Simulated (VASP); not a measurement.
**Li: single point with PBE**

The system is Li.

```
CELL_PARAMETERS angstrom
5.10791 0.00000 0.00000
0.00000 2.95580 0.00000
-1.74710 0.00000 4.88183
ATOMIC_POSITIONS crystal
Li 0.50000 0.50000 0.00000
Li 0.00000 0.00000 0.00000
```

```
Program                : VASP 6.6.1
Task                   : single point
Functional             : PBE
Potentials or basis    : VASP PAW PBE potentials, release 64 (Li_sv)
Cutoff                 : 650 eV
k mesh                 : 6 × 8 × 6
Occupations            : gaussian, width 0.1 eV
Spin                   : no spin polarisation
Dipole correction      : no
Further INCAR settings : ALGO = Normal; EDIFF = 1e-06; NBANDS = 10
```

| Item | Value |
| --- | --- |
| Pressure | 0.2 GPa |
| Band gap on the k mesh | zero (bands 3 and 4 overlap by 2.43 eV) |

Stress tensor (GPa, compression positive):
```
 1.11  0.00  0.00
 0.00  1.31  0.00
 0.00  0.00 -1.74
```

Levels at points of the mesh, in eV from the Fermi level:
```tsv
k point	band 1	band 2	band 3	band 4	band 5	band 6	band 7	band 8
(0.00, 0.00, 0.00)	-47.10	-47.08	-2.50	1.10	2.17	4.37	4.55	5.12
(0.50, 0.00, 0.00)	-47.09	-47.09	-1.28	-1.28	2.60	2.60	6.68	6.68
(0.00, 0.50, 0.00)	-47.08	-47.08	0.67	0.67	5.30	5.30	6.22	6.22
(0.50, 0.50, 0.00)	-47.08	-47.08	0.91	0.91	3.87	3.87	6.09	6.09
(0.00, 0.00, 0.50)	-47.10	-47.08	-1.62	-0.51	0.92	3.86	6.20	7.84
(0.50, 0.00, 0.50)	-47.09	-47.09	-0.96	-0.96	1.50	1.50	8.14	8.14
(0.00, 0.50, 0.50)	-47.08	-47.08	1.15	1.15	3.73	3.73	5.13	5.13
(0.50, 0.50, 0.50)	-47.08	-47.08	1.07	1.07	4.30	4.30	5.16	5.16
```

Run time: 48 s on 1 thread of Intel(R) Xeon(R) Platinum 8375C CPU @ 2.90GHz (Ice Lake), with other jobs on the host, peak memory 0.25 GiB.
